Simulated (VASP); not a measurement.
Si2Ni (MoSi2 type), 3 atoms in the cell. Symmetry: I4/mmm, No. 139, tetragonal system. The conventional cell has a = 3.010 Å, b = 3.010 Å, c = 6.711 Å, α = 90.00°, β = 90.00°, γ = 90.00°. Within 3.1 Å of Ni (site symmetry 4/mmm) lie 10 Si at 2.23 to 2.41 Å and 4 Ni at 3.01 Å. Si (site symmetry 4mm) has 5 Ni at 2.23 to 2.41 Å and 9 Si at 2.24 to 3.01 Å within 3.1 Å. 

| Item | Value |
| --- | --- |
| Program | VASP 6.6.1 |
| Task | single point |
| Functional | PBE |
| Potentials or basis | VASP PAW PBE potentials, release 64 (Ni, Si) |
| Cutoff | 520 eV |
| k mesh | 16 × 16 × 16 |
| Occupations | fermi-dirac, width 0.1 eV |
| Spin | no spin polarisation |
| Dipole correction | no |
| Further INCAR settings | ALGO = Normal; EDIFF = 1e-07; NBANDS = 16 |

Potentials or basis: VASP PAW PBE potentials, release 64 (Ni, Si).

The run is started by

```sh
$ cat potpaw_PBE.64/Ni/POTCAR potpaw_PBE.64/Si/POTCAR > POTCAR
$ mpirun -np 1 vasp_std > vasp.out
```

Hardware: 1 thread of Intel(R) Xeon(R) 6975P-C (Granite Rapids) (shared host).

**Question.** Estimate the wall time of this run.

**Answer.** It took 100 s on 1 thread of Intel(R) Xeon(R) 6975P-C (Granite Rapids) (shared host), peak memory 0.3 GiB. Counts: scf iterations 15, k points 349.
